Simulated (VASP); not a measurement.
Input of a VASP 6.6.1 run:

INCAR

```
PREC = Accurate
ENCUT = 520
EDIFF = 1E-6
ISMEAR = -1
SIGMA = 0.1
LREAL = F
LASPH = T
NELM = 60
ALGO = Normal
ISIF = 2
LWAVE = F
LCHARG = T
GGA = CA
LELF = T
LVHAR = T
NBANDS = 19
```

Contents of KPOINTS:

```
regular mesh
0
Gamma
  17 17 15
```

Contents of POSCAR:

```
Cr
1.0
   -2.8892031262      2.8897807285      1.2104659080
    2.8897807285     -2.8892031262      1.2104659080
    1.7658768475      1.7658768475     -1.2094080284
Cr
2
Direct
    0.0000206302      0.9999793698      1.0000000000
    0.7499793698      0.2500206302      0.5000000000
```

Potentials or basis: VASP PAW LDA potentials, release 64 (Cr_pv).

The run is started by

```sh
$ cat potpaw_LDA.64/Cr_pv/POTCAR > POTCAR
$ mpirun -np 1 vasp_std > vasp.out
```

Q: What does it give for the band gap on the k mesh?

A: Zero (bands 12 and 13 overlap by 0.81 eV).

Q: What does it give for the pressure?

A: -25.4 GPa.

Stress tensor (GPa, compression positive):
```
-25.56   0.52  -0.03
  0.52 -25.56  -0.03
 -0.03  -0.03 -25.11
```

Caveat: the cell stands under tension; the run has no spin polarisation. Spin polarisation is off, so any magnetic state and its effect on volume and gap are missing.

The LDA single point behind this (2 atoms in its input) took 17 min on one MPI rank of virtual AMD Turin. The host was shared with other jobs.
